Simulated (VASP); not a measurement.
# Al3N in VASP: further runs, part 2 of 2

VASP 6.6.1. The steps go on from the part before.

## 3. Single point, PBE, collinear spin, ferromagnetic start

INCAR reads:

```
PREC     = Accurate       # precision mode
ENCUT    = 520            # plane-wave cutoff, eV
EDIFF    = 1E-6           # SCF threshold, eV
ISMEAR   = 0              # smearing method
SIGMA    = 0.1            # smearing width, eV
LREAL    = F              # projectors in reciprocal space
LASPH    = T              # aspherical terms in the spheres
NELM     = 150            # most SCF steps
ALGO     = Normal         # electronic algorithm
ISIF     = 2              # what is computed and relaxed
LWAVE    = F              # write WAVECAR
LCHARG   = T              # write CHGCAR
ISPIN    = 2              # spin polarisation
MAGMOM   = 0 0 0 3        # initial moments
LORBIT   = 11             # projections on sites
LDIPOL   = T            
IDIPOL   = 3            
DIPOL    = 0.5 0.5 0.327
GGA      = PE             # functional
LELF     = T              # ELF
LVHAR    = T            
LVACPOTAV= T            
NBANDS   = 19             # bands
```

KPOINTS reads:

```
regular mesh
0
Gamma
  9 9 1
```

POSCAR reads:

```
Al3N
1.0
    2.8567582918      0.0000000000      0.0000000000
    0.0000000000      2.8567582918      0.0000000000
    0.0000000000      0.0000000000     21.1746954317
Al N
3 1
Direct
    0.5000000000      0.5000000000      0.1889047242
    0.0000000000      0.0000000000      0.2873641967
    0.5000000000      0.5000000000      0.3860596464
    0.5000000000      0.8333333333      0.4455646345
```

Potentials or basis: VASP PAW PBE potentials, release 64 (Al, N).

The run is started by

```console
$ cat potpaw_PBE.64/Al/POTCAR potpaw_PBE.64/N/POTCAR > POTCAR
$ mpirun -np 1 vasp_std > vasp.out
```

OUTCAR:

```text
PREC = Accurate
   ENCUT = 520
   EDIFF = 1E-6
   ISMEAR = 0
   LREAL = F
   LASPH = T
   NELM = 150
   ISIF = 2
   ISPIN = 2
   LORBIT = 11
   GGA = PE

 ion  position               nearest neighbor table
   1  0.500  0.500  0.189-   2 2.90   2 2.90   2 2.90   2 2.90
   2  0.000  0.000  0.287-   1 2.90   1 2.90   1 2.90   1 2.90   3 2.91   3 2.91   3 2.91   3 2.91

   3  0.500  0.500  0.386-   4 1.58   4 2.28   2 2.91   2 2.91   2 2.91   2 2.91
   4  0.500  0.833  0.446-   3 1.58   3 2.28

  LATTYP: Found a simple tetragonal cell.
 ALAT       =     2.8567582918
 C/A-ratio  =     7.4121410595

  Lattice vectors:

 A1 = (   2.8567582918,   0.0000000000,   0.0000000000)
 A2 = (   0.0000000000,   2.8567582918,   0.0000000000)
 A3 = (   0.0000000000,   0.0000000000,  21.1746954317)

Analysis of symmetry for initial positions (statically):
=====================================================================
 Subroutine PRICEL returns:
 Original cell was already a primitive cell.

 Routine SETGRP: Setting up the symmetry group for a
 simple tetragonal supercell.

 Subroutine GETGRP returns: Found  2 space group operations
 (whereof  2 operations were pure point group operations)
 out of a pool of 16 trial point group operations.

The static configuration has the point symmetry C_1h.

Analysis of symmetry for dynamics (positions and initial velocities):
=====================================================================
 Subroutine PRICEL returns:
 Original cell was already a primitive cell.

 Routine SETGRP: Setting up the symmetry group for a
 simple tetragonal supercell.

 Subroutine GETGRP returns: Found  2 space group operations
 (whereof  2 operations were pure point group operations)
 out of a pool of 16 trial point group operations.

The dynamic configuration has the point symmetry C_1h.

Analysis of structural, dynamic, and magnetic symmetry:
=====================================================================
 Subroutine PRICEL returns:
 Original cell was already a primitive cell.

 Routine SETGRP: Setting up the symmetry group for a
 simple tetragonal supercell.

 Subroutine GETGRP returns: Found  2 space group operations
 (whereof  2 operations were pure point group operations)
 out of a pool of 16 trial point group operations.

The overall configuration has the point symmetry C_1h.

 Subroutine INISYM returns: Found  2 space group operations
 (whereof  2 operations are pure point group operations),
 and found     1 'primitive' translations

----------------------------------------------------------------------------------------

                                     Primitive cell

  volume of cell :     172.8081

  direct lattice vectors                    reciprocal lattice vectors
     2.856758292  0.000000000  0.000000000     0.350047116  0.000000000  0.000000000
     0.000000000  2.856758292  0.000000000     0.000000000  0.350047116  0.000000000
     0.000000000  0.000000000 21.174695432     0.000000000  0.000000000  0.047226181

  length of vectors
     2.856758292  2.856758292 21.174695432     0.350047116  0.350047116  0.047226181

  position of ions in fractional coordinates (direct lattice)
     0.500000000  0.500000000  0.188904724
[... 86 lines left out ...]
   NFREE  =      0    steps in history (QN), initial steepest desc. (CG)
   ISIF   =      2    stress and relaxation
   ISYM   =      2    0-nonsym 1-usesym 2-fastsym
   POTIM  = 0.5000    time-step for ionic-motion
   TEBEG  =    0.0;   TEEND  =   0.0 temperature during run
   PSTRESS=    0.0 pullay stress
   NELECT =      14.0000    total number of electrons
   NUPDOWN=      -1.0000    fix difference up-down
   EMIN   =  10.00;   EMAX   =-10.00  energy-range for DOS
   EFERMI =   0.00;   METHOD = LEGACY
   ISMEAR =     0;   SIGMA  =   0.10  broadening in eV -4-tet -1-fermi 0-gaus
   EFERMI_NEDOS =   21; number of points for ismear=-14 and -15
   IALGO  =     38    algorithm
   IMIX   =      4    mixing-type and parameters
     AMIX     =   0.40;   BMIX     =  1.00
     AMIX_MAG =   1.60;   BMIX_MAG =  1.00
  volume/ion in A,a.u.               =      43.20       291.54
  Fermi-wavevector in a.u.,A,eV,Ry     =   0.708374  1.338633  6.827324  0.501794
  Thomas-Fermi vector in A             =   1.794673
   LORBIT       =     11    0 simple, 1 ext, 2 COOP (PROOUT), +10 PAW based schemes
   GGA     = PE    functional components
   LHFCALC =     F    Hartree Fock is set to
   AEXX    =    0.0000 exact exchange contribution
   IVDW    =     0    specifies the selected vdW correction
   LEPSILON=     F    determine dielectric tensor
   LRPA    =     F    only Hartree local field effects (RPA)
 spin polarized calculation
 Gauss-broadening in eV      SIGMA  =   0.10
  energy-cutoff  :      520.00
  volume of cell :      172.81
 maximum number of plane-waves:      4683
 NGX is ok and might be reduce to    24

 dipolmoment           0.000000      0.000000     -0.071901 electrons x Angstroem

 number of electron      14.0000000 magnetization       0.3358275

 dipolmoment           0.000000      0.000000      0.187211 electrons x Angstroem

 Free energy of the ion-electron system (eV)
  ---------------------------------------------------
  ext. energy  EPLUGINS =         0.00000000
  ---------------------------------------------------
  free energy    TOTEN  =       -15.48773462 eV

  energy without entropy =      -15.47979471  energy(sigma->0) =      -15.48376467

 E-fermi :  -2.0291     XC(G=0):  -4.2304

 val. band max:       -2.0425427563   @ k =   0.4444   0.0000   0.0000
 cond. band min:      -2.0088679759   @ k =   0.4444   0.4444   0.0000
 fundamental gap:      0.0336747803
 Fermi energy:        -2.0291257757

 spin component 1

 k-point     1 :       0.0000    0.0000    0.0000
  band No.  band energies     occupation
      1     -16.2556      1.00000
      2     -11.9968      1.00000
      3      -9.3908      1.00000
      4      -5.8498      1.00000
      5      -3.3630      1.00000
      6      -2.3163      0.99998
[... 505 lines left out ...]
      6      -3.4774      1.00000
[... 11 lines left out ...]
     18       7.4183      0.00000
     19       7.6199      0.00000

 [... further k-points ...]

 spin component 2

 k-point     1 :       0.0000    0.0000    0.0000
  band No.  band energies     occupation
      1     -15.8441      1.00000
      2     -11.9882      1.00000
      3      -9.3680      1.00000
      4      -5.8144      1.00000
      5      -3.1864      1.00000
      6      -1.6240      0.00000
[... 505 lines left out ...]
      6      -3.1687      1.00000
[... 11 lines left out ...]
     18       7.4302      0.00000
     19       7.6379      0.00000

 [... further k-points ...]

------------------------ aborting loop because EDIFF is reached ----------------------------------------

  FORCE on cell =-STRESS in cart. coord.  units (eV):
  Direction    XX          YY          ZZ          XY          YZ          ZX
  --------------------------------------------------------------------------------------
  -------------------------------------------------------------------------------------
  Total       -1.8696924      2.3225680      6.8481477      0.0000000      8.0772725      0.0000000
  in kB      -17.3347098     21.5335111     63.4920771      0.0000000     74.8878134      0.0000000
  external PRESSURE =      22.5636261 kB  Pullay stress =       0.0000000 kB

 VOLUME and BASIS-vectors are now :
 -----------------------------------------------------------------------------
  energy-cutoff  :      520.00
  volume of cell :      172.81
      direct lattice vectors                 reciprocal lattice vectors
     2.856758292  0.000000000  0.000000000     0.350047116  0.000000000  0.000000000
     0.000000000  2.856758292  0.000000000     0.000000000  0.350047116  0.000000000
     0.000000000  0.000000000 21.174695432     0.000000000  0.000000000  0.047226181

 POSITION                                       TOTAL-FORCE (eV/Angst)
 -----------------------------------------------------------------------------------
      1.42838      1.42838      4.00000         0.000000      0.037689     -0.133718
      0.00000      0.00000      6.08485         0.000000      0.052914     -0.092024
      1.42838      1.42838      8.17470         0.000000     -6.713859     -4.611172
      1.42838      2.38063      9.43470         0.000000      6.623256      4.836914
 -----------------------------------------------------------------------------------
    total drift:                                0.000000     -0.000179     -0.000278

  FREE ENERGIE OF THE ION-ELECTRON SYSTEM (eV)
  ---------------------------------------------------
  free  energy   TOTEN  =       -15.4877346197 eV

  energy  without entropy=      -15.4797947129  energy(sigma->0) =      -15.48376467

 vacuum level on the upper side and lower side of the slab         6.516         2.361

 total charge

# of ion       s       p       d       tot
------------------------------------------
    1        0.470   0.287   0.000   0.758
    2        0.434   0.332   0.000   0.766
    3        0.456   0.455   0.000   0.911
    4        1.349   2.222   0.000   3.571
--------------------------------------------------
tot          2.709   3.296   0.000   6.005

 magnetization (x)

# of ion       s       p       d       tot
------------------------------------------
    1        0.000  -0.001   0.000  -0.001
    2       -0.001   0.000   0.000  -0.001
    3       -0.004   0.007   0.000   0.003
    4        0.007   0.248   0.000   0.255
--------------------------------------------------
tot          0.003   0.254   0.000   0.257
```

Wall time 2.2 min (1 thread of Intel Xeon 6975P-C (Granite Rapids), shared host); peak memory 0.42 GiB.

Results:

```
Free energy                                           : -15.4877 eV
Largest force                                         : 8.201 eV/Å
Net moment                                            : 0.34 μB per cell
Site moments                                          : Al -0.00, +0.00 (each value once); N +0.26 μB
Valence electrons inside the program's atomic spheres : Al 0.76, 0.77, 0.91; N 3.57
```

Forces on the atoms (eV/Å):
```
Al   0.000  0.038 -0.134
Al   0.000  0.053 -0.092
Al   0.000 -6.714 -4.611
N    0.000  6.623  4.837
```

Levels at points of the mesh, in eV from the Fermi level:
Spin up:
| k point | band 4 | band 5 | band 6 | band 7 | band 8 | band 9 | band 10 | band 11 |
| --- | --- | --- | --- | --- | --- | --- | --- | --- |
| (0.00, 0.00, 0.00) | -3.82 | -1.33 | -0.29 | 0.39 | 1.66 | 3.95 | 5.30 | 6.36 |
Spin down:
```tsv
k point	band 4	band 5	band 6	band 7	band 8	band 9	band 10	band 11
(0.00, 0.00, 0.00)	-3.79	-1.16	0.41	0.84	1.74	3.97	5.33	6.36
```

Caveat: a moment this small can come from the mesh or the smearing.
